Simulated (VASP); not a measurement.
Write the native input for VASP 6.6.1 that does the following.

- Task: electric field gradients
- Functional: PBE
- Potentials or basis: VASP PAW PBE potentials, release 64 (Be)
- Cutoff: 520 eV
- k mesh: 13 × 13 × 13
- Occupations: fermi-dirac, width 0.08 eV
- Spin: no spin polarisation
- Dipole correction: no
- Further INCAR settings: ALGO = Normal; EDIFF = 1e-08; NBANDS = 9

The structure of Be lies in POSCAR:

```
Be
1.0
    0.0000000000      2.4153692854      2.4153692854
    2.4153692854      0.0000000000      2.4153692854
    2.4153692854      2.4153692854      0.0000000000
Be
2
Direct
    0.0000000000      0.0000000000      0.0000000000
    0.2500000000      0.2500000000      0.2500000000
```

This cell differs from its parent crystal: volume scaled by 0.96.

One way to write it, as run:

INCAR

```
SYSTEM = Be
PREC = Accurate ; ENCUT = 520
EDIFF = 1E-8 ; ISMEAR = -1
SIGMA = 0.08 ; LREAL = .False.
LASPH = .True. ; NELM = 100
ALGO = Normal ; ISIF = 2
LWAVE = .False. ; LCHARG = .False.
GGA = PE ; LEFG = .True.
NBANDS = 9
```

KPOINTS

```
Automatic mesh
0
Gamma
  13 13 13
  0 0 0
```

Potentials or basis: VASP PAW PBE potentials, release 64 (Be).

Run with:

```sh
$ cat potpaw_PBE.64/Be/POTCAR > POTCAR
$ mpirun -np 1 vasp_std > vasp.out
```

Results of the run:

```json
{
 "Pressure": "2.0 GPa",
 "Band gap on the k mesh": "zero (band 2 reaches 6.91 eV, above the bottom of band 3 at 0.58 eV)"
}
```

Caveat: without QUAD_EFG the Cq values of the log hold for a quadrupole moment of 1 mb, not for the nuclei.

Wall time 45 s on 1 thread of AMD EPYC 7R13 (shared host), peak memory 0.13 GiB.
